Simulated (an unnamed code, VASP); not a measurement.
ZnS in VASP and in the unnamed code

```
Zn S
1.0
     3.80950    0.00000    0.00000
    -1.90475    3.29912    0.00000
     0.00000    0.00000   18.68847
Zn S
6 6
Direct
  0.00000 0.00000 0.00003
  0.00000 0.00000 0.50003
  0.33333 0.66667 0.16681
  0.66667 0.33333 0.66681
  0.66667 0.33333 0.33326
  0.33333 0.66667 0.83326
  0.00000 0.00000 0.12511
  0.00000 0.00000 0.62511
  0.33333 0.66667 0.29165
  0.66667 0.33333 0.79165
  0.66667 0.33333 0.45813
  0.33333 0.66667 0.95813
```

Alike in both runs: functional r2SCAN; k mesh 6 × 6 × 2; occupations gaussian, width 0.02 eV; no spin polarisation.

The unnamed code relaxed the structure, and its values are those at the end. VASP's run is a single point on that final structure, the one shown.

|  | VASP | unnamed code |
| --- | --- | --- |
| version | VASP 6.6.1 | unnamed code |
| potentials or method | VASP PAW PBE potentials, release 64 (Zn, S) | scalar-relativistic, plane waves, PAW |
| plane-wave cutoff (eV) | 520 | 500 |
| valence electrons in the cell | 108 | 108 |

The unnamed code gave:

```
gap on the k mesh at the Fermi level (eV) : 2.73
least direct gap on the mesh (eV)         : 2.73
pressure (GPa)                            : 0.0
rms of the force components (eV/Å)        : 0.001
```

**Question.** What did VASP give for the same quantities?

**Answer.** gap on the k mesh at the Fermi level (eV): 2.74; least direct gap on the mesh (eV): 2.74; pressure (GPa): 0.0; rms of the force components (eV/Å): 0.004.

VASP's potentials were made for PBE, not for r2SCAN. The functional is the same, so the differences come from potentials, cutoffs and numerics.

Cost of the runs:

|  | VASP | unnamed code |
| --- | --- | --- |
| wall time | not given | 44 s |
| run on | 1 core | 2 threads |
| processor | Intel Xeon Platinum 8175M (Skylake/Cascade Lake) | Intel Xeon 6975P-C (Granite Rapids) |
| launch command | `mpirun -np 1 vasp_std > vasp.out` | `dft run input.yaml --threads 2 --pin off --max-ram 5120MiB --backend cpu --events-out ev --progress --plain --runs-dir out` |

Each run was timed once on a shared host, so it is rough. The unnamed code's time covers its whole relaxation, of 4 steps. The unnamed code was a development build. These times show the scale of the cost.
